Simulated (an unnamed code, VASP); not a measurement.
**Two plane-wave programs on Sn3SeS2**

```
Sn Se S
1.0
    -4.17417    0.00000    0.00000
     2.08708   -5.96313    0.00000
     0.00000    0.00000   12.55076
Sn Se S
6 2 4
Cartesian
  0.0000 -4.4469 7.2281
  0.0000 -4.4469 11.5980
  0.0000 -4.3583 3.1377
  -2.0871 -1.6048 9.4131
  -2.0871 -1.5162 0.9527
  -2.0871 -1.5162 5.3227
  0.0000 -1.6160 3.1377
  -2.0871 -4.3472 9.4131
  0.0000 -1.8495 7.3481
  0.0000 -1.8495 11.4780
  -2.0871 -4.1137 1.0727
  -2.0871 -4.1137 5.2027
```

Alike in both runs: task single point; functional PBE; k mesh 6 × 6 × 2; occupations gaussian, width 0.2 eV; no spin polarisation.

|  | VASP | unnamed code |
| --- | --- | --- |
| version | VASP 6.6.1 | unnamed code |
| potentials or method | VASP PAW PBE potentials, release 64 (Sn_d, Se, S) | scalar-relativistic, plane waves, PAW |
| plane-wave cutoff (eV) | 520 | 420 |
| valence electrons in the cell | 120 | 140 |

The unnamed code gave:

| Item | Value |
| --- | --- |
| gap on the k mesh at the Fermi level (eV) | 0.24 |
| least direct gap on the mesh (eV) | 0.24 |
| pressure (GPa) | 0.0 |
| traceless stress, the component that is largest in VASP (GPa) | 0.11 |
| rms of the force components (eV/Å) | 0.006 |

Q: What did VASP give for the same quantities?

A: gap on the k mesh at the Fermi level (eV): 0.23; least direct gap on the mesh (eV): 0.23; pressure (GPa): 0.0; traceless stress, the component that is largest in VASP (GPa): 0.11; rms of the force components (eV/Å): 0.010.

Atom by atom the forces differ by 0.004 eV/Å (rms over components). VASP's potentials hold 120 valence electrons a cell and the unnamed code's 140, so a difference there can come from the potentials and not from the codes.

Time and hardware:

- unnamed code: 6 s of wall time on 4 threads of an Intel Xeon 6975P-C (Granite Rapids), started by `dft run input.yaml --threads 4 --pin off --max-ram 8192MiB --backend cpu --events-out ev --progress --plain --runs-dir out`.

Each time is that of a single run on a shared host, so it is rough. A run may also have computed things that aren't shown. The unnamed code was a development build.
